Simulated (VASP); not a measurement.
# TiTe2 in VASP: further runs

The runs below take TiTe2 through single point, with PBE+D3(BJ).

All numbers are computed with VASP 6.6.1; they aren't measurements. Logs are shortened: lines on timing, memory, paths and dates and some standing lists are left out, and cuts for length are marked.

### 1 The cell of the first run

The cell holds a sheet with vacuum, 6 atoms: a = 3.696 Å, b = 3.696 Å, c = 42.559 Å, α = 90.00°, β = 90.00°, γ = 120.00°.

### 2 Single point, PBE+D3(BJ)

Contents of INCAR:

```
  ALGO = Normal
  DIPOL = 0.5 0.5 0.282
  EDIFF = 1E-7
  ENCUT = 520
  GGA = PE
  IDIPOL = 3
  ISIF = 2
  ISMEAR = 0
  IVDW = 12
  LASPH = T
  LCHARG = T
  LDIPOL = T
  LELF = T
  LREAL = F
  LVACPOTAV = T
  LVHAR = T
  LWAVE = F
  NBANDS = 33
  NELM = 80
  PREC = Accurate
  SIGMA = 0.1
```

Contents of KPOINTS:

```
k-points
0
Gamma
  12 12 1
```

Contents of POSCAR:

```
TiTe2
1.0
    3.6964733189      0.0000002664      0.0000000000
   -1.8482368902      3.2012396653      0.0000000000
    0.0000000000      0.0000000000     42.5589750400
Ti Te
2 4
Direct
    0.0000000000      0.0000000000      0.2068329078
    0.0000000000      0.0000000000      0.3570904475
    0.6666666667      0.3333333333      0.2472497297
    0.3333333333      0.6666666667      0.1654112914
    0.3333333333      0.6666666667      0.3166736255
    0.6666666667      0.3333333333      0.3985120639
```

Potentials or basis: VASP PAW PBE potentials, release 64 (Ti_sv, Te).

Launch:

```console
cat potpaw_PBE.64/Ti_sv/POTCAR potpaw_PBE.64/Te/POTCAR > POTCAR
mpirun -np 1 vasp_std > vasp.out
```

OUTCAR:

```text
EDIFF = 1E-7
   ENCUT = 520
   GGA = PE
   ISIF = 2
   ISMEAR = 0
   IVDW = 12
   LASPH = T
   LREAL = F
   NELM = 80
   PREC = Accurate
 IVDW          = 12

 ion  position               nearest neighbor table
   1  0.000  0.000  0.207-   3 2.74   3 2.74   3 2.74   4 2.77   4 2.77   4 2.77
   2  0.000  0.000  0.357-   5 2.74   5 2.74   5 2.74   6 2.77   6 2.77   6 2.77
   3  0.667  0.333  0.247-   1 2.74   1 2.74   1 2.74   5 3.64   5 3.64   5 3.64
   4  0.333  0.667  0.165-   1 2.77   1 2.77   1 2.77
   5  0.333  0.667  0.317-   2 2.74   2 2.74   2 2.74   3 3.64   3 3.64   3 3.64
   6  0.667  0.333  0.399-   2 2.77   2 2.77   2 2.77

  LATTYP: Found a hexagonal cell.
 ALAT       =     3.6964733189
 C/A-ratio  =    11.5133997647

  Lattice vectors:

 A1 = (   3.6964733189,   0.0000002664,   0.0000000000)
 A2 = (  -1.8482368902,   3.2012396653,   0.0000000000)
 A3 = (   0.0000000000,   0.0000000000,  42.5589750400)

Analysis of symmetry for initial positions (statically):
=====================================================================
 Subroutine PRICEL returns:
 Original cell was already a primitive cell.

 Routine SETGRP: Setting up the symmetry group for a
 hexagonal supercell.

 Subroutine GETGRP returns: Found 12 space group operations
 (whereof  6 operations were pure point group operations)
 out of a pool of 24 trial point group operations.

The static configuration has the point symmetry C_3v.
 The point group associated with its full space group is D_3d.

Analysis of symmetry for dynamics (positions and initial velocities):
=====================================================================
 Subroutine PRICEL returns:
 Original cell was already a primitive cell.

 Routine SETGRP: Setting up the symmetry group for a
 hexagonal supercell.

 Subroutine GETGRP returns: Found 12 space group operations
 (whereof  6 operations were pure point group operations)
 out of a pool of 24 trial point group operations.

The dynamic configuration has the point symmetry C_3v.
 The point group associated with its full space group is D_3d.

 Subroutine INISYM returns: Found 12 space group operations
 (whereof  6 operations are pure point group operations),
 and found     1 'primitive' translations

----------------------------------------------------------------------------------------

                                     Primitive cell

  volume of cell :     503.6130

  direct lattice vectors                    reciprocal lattice vectors
     3.696473319  0.000000266  0.000000000     0.270528115  0.156189506  0.000000000
    -1.848236890  3.201239665  0.000000000    -0.000000023  0.312378973  0.000000000
     0.000000000  0.000000000 42.558975040     0.000000000  0.000000000  0.023496806

  length of vectors
     3.696473319  3.696473319 42.558975040     0.312378973  0.312378973  0.023496806

  position of ions in fractional coordinates (direct lattice)
     0.000000000  0.000000000  0.206832908
     0.000000000  0.000000000  0.357090447
     0.666666667  0.333333333  0.247249730
     0.333333333  0.666666667  0.165411291
     0.333333333  0.666666667  0.316673626
     0.666666667  0.333333333  0.398512064

  ion indices of the primitive-cell ions
   primitive index   ion index
                 1           1
                 2           2
                 3           3
                 4           4
                 5           5
                 6           6

----------------------------------------------------------------------------------------

 KPOINTS: k-points

Automatic generation of k-mesh.
 Grid dimensions read from file:
 generate k-points for:   12   12    1

 Generating k-lattice:

  Cartesian coordinates                     Fractional coordinates (reciprocal lattice)
     0.022544010  0.013015792  0.000000000     0.083333333  0.000000000  0.000000000
    -0.000000002  0.026031581  0.000000000     0.000000000  0.083333333  0.000000000
     0.000000000  0.000000000  0.023496806     0.000000000  0.000000000  1.000000000

  Length of vectors
     0.026031581  0.026031581  0.023496806

  Shift w.r.t. Gamma in fractional coordinates (k-lattice)
     0.000000000  0.000000000  0.000000000

 Subroutine IBZKPT returns following result:
 ===========================================

 Found     19 irreducible k-points:

 Following reciprocal coordinates:
            Coordinates               Weight
  0.000000  0.000000  0.000000      1.000000
  0.083333  0.000000  0.000000      6.000000
  0.166667  0.000000  0.000000      6.000000
  0.250000  0.000000  0.000000      6.000000
  0.333333 -0.000000  0.000000      6.000000
  0.416667  0.000000  0.000000      6.000000
[... 11 lines left out ...]
  0.333333  0.250000  0.000000     12.000000
  0.333333  0.333333  0.000000      2.000000
   k-points           NKPTS =     19   k-points in BZ     NKDIM =     19   number of bands    NBANDS=     33
   number of dos      NEDOS =    301   number of ions     NIONS =      6
   total plane-waves  NPLWV = 250880
   dimension x,y,z NGX =    28 NGY =   28 NGZ =  320
   dimension x,y,z NGXF=    56 NGYF=   56 NGZF=  640
   ions per type =               2   4
   NGX,Y,Z   is equivalent  to a cutoff of  12.59, 12.59, 12.50 a.u.
   NGXF,Y,Z  is equivalent  to a cutoff of  25.19, 25.19, 25.00 a.u.
 SYSTEM =  unknown system
   PREC   = accura    normal or accurate (medium, high low for compatibility)
   ISTART =      0    job   : 0-new  1-cont  2-samecut
   ICHARG =      2    charge: 1-file 2-atom 10-const
   ISPIN  =      1    spin polarized calculation?
   LNONCOLLINEAR =      F non collinear calculations
   LSORBIT =      F    spin-orbit coupling
   LASPH  =      T    aspherical Exc in radial PAW
   ENCUT  =  520.0 eV  38.22 Ry    6.18 a.u.   6.87  6.87 79.13*2*pi/ulx,y,z
   NELM   =     80;   NELMIN=  2; NELMDL= -5     # of ELM steps
   EDIFF  = 0.1E-06   stopping-criterion for ELM
   LREAL  =      F    real-space projection
   EDIFFG = 0.1E-05   stopping-criterion for IOM
   NSW    =      0    number of steps for IOM
   IBRION =     -1    ionic relax: 0-MD 1-quasi-New 2-CG
   NFREE  =      0    steps in history (QN), initial steepest desc. (CG)
   ISIF   =      2    stress and relaxation
   ISYM   =      2    0-nonsym 1-usesym 2-fastsym
   POTIM  = 0.5000    time-step for ionic-motion
   TEBEG  =    0.0;   TEEND  =   0.0 temperature during run
   PSTRESS=    0.0 pullay stress
   NELECT =      48.0000    total number of electrons
   NUPDOWN=      -1.0000    fix difference up-down
   EMIN   =  10.00;   EMAX   =-10.00  energy-range for DOS
   EFERMI =   0.00;   METHOD = LEGACY
   ISMEAR =     0;   SIGMA  =   0.10  broadening in eV -4-tet -1-fermi 0-gaus
   EFERMI_NEDOS =   21; number of points for ismear=-14 and -15
   IALGO  =     38    algorithm
   IMIX   =      4    mixing-type and parameters
     AMIX     =   0.40;   BMIX     =  1.00
     AMIX_MAG =   1.60;   BMIX_MAG =  1.00
  volume/ion in A,a.u.               =      83.94       566.42
  Fermi-wavevector in a.u.,A,eV,Ry     =   0.747807  1.413151  7.608589  0.559215
  Thomas-Fermi vector in A             =   1.843948
   LORBIT       =      0    0 simple, 1 ext, 2 COOP (PROOUT), +10 PAW based schemes
   GGA     = PE    functional components
   LHFCALC =     F    Hartree Fock is set to
   AEXX    =    0.0000 exact exchange contribution
   IVDW    =    12    specifies the selected vdW correction
   LEPSILON=     F    determine dielectric tensor
   LRPA    =     F    only Hartree local field effects (RPA)
 non-spin polarized calculation
 Gauss-broadening in eV      SIGMA  =   0.10
  energy-cutoff  :      520.00
  volume of cell :      503.61
 maximum number of plane-waves:     13638
 NGX is ok and might be reduce to    28
   NGX = 13   NGY = 13   NGZ =159

 dipolmoment           0.000000      0.000000     -0.000001 electrons x Angstroem

 number of electron      48.0000011 magnetization

 dipolmoment           0.000000      0.000000      0.000000 electrons x Angstroem

 Free energy of the ion-electron system (eV)
  ---------------------------------------------------
  ext. energy  EPLUGINS =         0.00000000
  ---------------------------------------------------
  free energy    TOTEN  =       -32.32445256 eV

  energy without entropy =      -32.31337838  energy(sigma->0) =      -32.31891547

 E-fermi :  -1.1350     XC(G=0):  -3.3674

 val. band max:       -1.1465643979   @ k =   0.4167   0.0000   0.0000
 cond. band min:      -1.1075920995   @ k =   0.0833   0.0000   0.0000
 fundamental gap:      0.0389722984
 Fermi energy:        -1.1349619905

 k-point     1 :       0.0000    0.0000    0.0000
  band No.  band energies     occupation
      1     -58.5210      2.00000
      2     -58.5210      2.00000
      3     -34.7780      2.00000
      4     -34.7780      2.00000
      5     -34.7780      2.00000
      6     -34.7780      2.00000
[... 25 lines left out ...]
     32       2.2063      0.00000
     33       2.4676      0.00000

 k-point     2 :       0.0833    0.0000    0.0000
  band No.  band energies     occupation
      1     -58.5208      2.00000
      2     -58.5208      2.00000
      3     -34.7816      2.00000
      4     -34.7816      2.00000
      5     -34.7788      2.00000
      6     -34.7788      2.00000
[... 25 lines left out ...]
     32       2.0025      0.00000
     33       2.0748      0.00000
[... 574 lines left out ...]
     32       1.3047      0.00000
     33       1.5579      0.00000

 k-point    19 :       0.3333    0.3333    0.0000
  band No.  band energies     occupation
      1     -58.5165      2.00000
      2     -58.5165      2.00000
      3     -34.8147      2.00000
      4     -34.8147      2.00000
      5     -34.8140      2.00000
      6     -34.8140      2.00000
[... 25 lines left out ...]
     32       1.1843      0.00000
     33       1.7156      0.00000

------------------------ aborting loop because EDIFF is reached ----------------------------------------

 vacuum level on the upper side and lower side of the slab       (xc-potential included)        -0.040        -0.040

 Edisp (eV)   -2.61324

 E8    (eV) :    -1.2463

  FORCE on cell =-STRESS in cart. coord.  units (eV):
  Direction    XX          YY          ZZ          XY          YZ          ZX
  --------------------------------------------------------------------------------------
  -------------------------------------------------------------------------------------
  Total      -0.18787    -0.18787     0.27523     0.00000     0.00000     0.00000
  in kB      -0.59768    -0.59768     0.87562     0.00000     0.00000     0.00000
  external pressure =       -0.11 kB  Pullay stress =        0.00 kB

 VOLUME and BASIS-vectors are now :
 -----------------------------------------------------------------------------
  energy-cutoff  :      520.00
  volume of cell :      503.61
      direct lattice vectors                 reciprocal lattice vectors
     3.696473319  0.000000266  0.000000000     0.270528115  0.156189506  0.000000000
    -1.848236890  3.201239665  0.000000000    -0.000000023  0.312378973  0.000000000
     0.000000000  0.000000000 42.558975040     0.000000000  0.000000000  0.023496806

 POSITION                                       TOTAL-FORCE (eV/Angst)
 -----------------------------------------------------------------------------------
      0.00000      0.00000      8.80260         0.000000      0.000000     -0.058891
      0.00000      0.00000     15.19740        -0.000000      0.000000      0.058891
      1.84824      1.06708     10.52270         0.000000     -0.000000      0.062843
     -0.00000      2.13416      7.03974        -0.000000      0.000000     -0.010920
     -0.00000      2.13416     13.47730        -0.000000      0.000000     -0.062843
      1.84824      1.06708     16.96026         0.000000     -0.000000      0.010920
 -----------------------------------------------------------------------------------
    total drift:                               -0.000000     -0.000000      0.000018

  FREE ENERGIE OF THE ION-ELECTRON SYSTEM (eV)
  ---------------------------------------------------
  free  energy   TOTEN  =       -34.9376891917 eV

  energy  without entropy=      -34.9266150106  energy(sigma->0) =      -34.93215210

 vacuum level on the upper side and lower side of the slab         3.713         3.713
```

Run time: 23 min. Hardware: 1 thread of Intel Xeon 8259CL, shared host; peak memory 0.71 GiB.

What came out:

| Quantity | Value |
| --- | --- |
| Free energy | -34.9377 eV |
| Largest force | 0.063 eV/Å |
| Band gap on the k mesh | zero (bands 24 and 25 overlap by 0.72 eV) |
| Dispersion energy per atom | -0.436 eV |
| Work function of the upper face | 4.85 eV |
| Work function of the lower face | 4.85 eV |

Forces on the atoms (eV/Å):
```
Ti   0.000  0.000 -0.059
Ti   0.000  0.000  0.059
Te   0.000  0.000  0.063
Te   0.000  0.000 -0.011
Te   0.000  0.000 -0.063
Te   0.000  0.000  0.011
```

Caveat: spin-orbit coupling is left out, which moves the levels of the heavy elements.

### 3 Single point, PBE+D3(BJ)

This run uses another cell than the first one.

Contents of INCAR:

```
ALGO = Normal
DIPOL = 0.5 0.5 0.275
EDIFF = 1E-6
ENCUT = 520
GGA = PE
IDIPOL = 3
ISIF = 2
ISMEAR = 0
IVDW = 12
LASPH = T
LCHARG = F
LDIPOL = T
LREAL = F
LWAVE = F
NBANDS = 33
NELM = 80
PREC = Accurate
SIGMA = 0.1
```

KPOINTS is that of step 2.

Contents of POSCAR:

```
TiTe2
1.0
    3.6850612670      0.0000002656      0.0000000000
   -1.8425308635      3.1913565389      0.0000000000
    0.0000000000      0.0000000000     43.6410599173
Ti Te
2 4
Direct
    0.0000000000      0.0000000000      0.2011795547
    0.0000000000      0.0000000000      0.3487612590
    0.6666666667      0.3333333333      0.2409121060
    0.3333333333      0.6666666667      0.1607041442
    0.3333333333      0.6666666667      0.3090287077
    0.6666666667      0.3333333333      0.3892366695
```

Potentials or basis: VASP PAW PBE potentials, release 64 (Ti_sv, Te).

Launch:

```console
cat potpaw_PBE.64/Ti_sv/POTCAR potpaw_PBE.64/Te/POTCAR > POTCAR
mpirun -np 1 vasp_std > vasp.out
```

OUTCAR:

```text
EDIFF = 1E-6
   ENCUT = 520
   GGA = PE
   ISIF = 2
   ISMEAR = 0
   IVDW = 12
   LASPH = T
   LREAL = F
   NELM = 80
   PREC = Accurate
 IVDW          = 12

 ion  position               nearest neighbor table
   1  0.000  0.000  0.201-   3 2.74   3 2.74   3 2.74   4 2.77   4 2.77   4 2.77
   2  0.000  0.000  0.349-   5 2.74   5 2.74   5 2.74   6 2.77   6 2.77   6 2.77
   3  0.667  0.333  0.241-   1 2.74   1 2.74   1 2.74   5 3.66   5 3.66   5 3.66
   4  0.333  0.667  0.161-   1 2.77   1 2.77   1 2.77
   5  0.333  0.667  0.309-   2 2.74   2 2.74   2 2.74   3 3.66   3 3.66   3 3.66
   6  0.667  0.333  0.389-   2 2.77   2 2.77   2 2.77

  LATTYP: Found a hexagonal cell.
 ALAT       =     3.6850612670
 C/A-ratio  =    11.8426958890
[... 893 lines left out ...]
  Total      -0.01466    -0.01466     0.02102    -0.00000     0.00000    -0.00000
  in kB      -0.04575    -0.04575     0.06562    -0.00000     0.00000    -0.00000
  external pressure =       -0.01 kB  Pullay stress =        0.00 kB

 VOLUME and BASIS-vectors are now :
 -----------------------------------------------------------------------------
  energy-cutoff  :      520.00
  volume of cell :      513.23
      direct lattice vectors                 reciprocal lattice vectors
     3.685061267  0.000000266  0.000000000     0.271365898  0.156673200  0.000000000
    -1.842530863  3.191356539  0.000000000    -0.000000023  0.313346361  0.000000000
     0.000000000  0.000000000 43.641059917     0.000000000  0.000000000  0.022914201

 POSITION                                       TOTAL-FORCE (eV/Angst)
 -----------------------------------------------------------------------------------
      0.00000      0.00000      8.77969         0.000000      0.000000      0.002063
      0.00000      0.00000     15.22031        -0.000000     -0.000000     -0.002063
      1.84253      1.06379     10.51366        -0.000000      0.000000      0.011570
     -0.00000      2.12757      7.01330        -0.000000      0.000000     -0.008844
     -0.00000      2.12757     13.48634         0.000000     -0.000000     -0.011570
      1.84253      1.06379     16.98670        -0.000000     -0.000000      0.008844
 -----------------------------------------------------------------------------------
    total drift:                                0.000000      0.000000      0.000007

  FREE ENERGIE OF THE ION-ELECTRON SYSTEM (eV)
  ---------------------------------------------------
  free  energy   TOTEN  =       -34.9392454463 eV

  energy  without entropy=      -34.9275715323  energy(sigma->0) =      -34.93340849

 vacuum level on the upper side and lower side of the slab         3.524         3.523
```

stdout:

```text
POSCAR found type information on POSCAR TiTe
 POSCAR found :  2 types and       6 ions
 scaLAPACK will be used
 LDA part: xc-table for (Slater+PW92), standard interpolation
 POSCAR, INCAR and KPOINTS ok, starting setup
 FFT: planning ... GRIDC
 FFT: planning ... GRID_SOFT
 FFT: planning ... GRID
 WAVECAR not read
 entering main loop
```

Run time: 23 min. Hardware: 1 thread of Intel Xeon 8259CL, shared host; peak memory 0.76 GiB.

What came out:

```yaml
Free_energy: -34.9392 eV
Largest_force: 0.012 eV/Å
Band_gap_on_the_k_mesh: zero (bands 24 and 25 overlap by 0.75 eV)
Dispersion_energy_per_atom: -0.436 eV
```

Forces in eV/Å, atoms in the order of the input:
```
Ti   0.000  0.000  0.002
Ti   0.000  0.000 -0.002
Te   0.000  0.000  0.012
Te   0.000  0.000 -0.009
Te   0.000  0.000 -0.012
Te   0.000  0.000  0.009
```

Levels at points of the mesh, in eV from the Fermi level:
```
           k point  band 20  band 21  band 22  band 23  band 24  band 25  band 26  band 27  band 28  band 29
(0.00, 0.00, 0.00)    -0.68     0.36     0.48     0.48     0.48     0.48     1.01     1.15     1.15     1.35
(0.50, 0.00, 0.00)    -1.91    -1.70    -1.41    -0.76    -0.47    -0.27    -0.07     1.32     1.32     1.67
```

Caveat: spin-orbit coupling is left out, which moves the levels of the heavy elements.
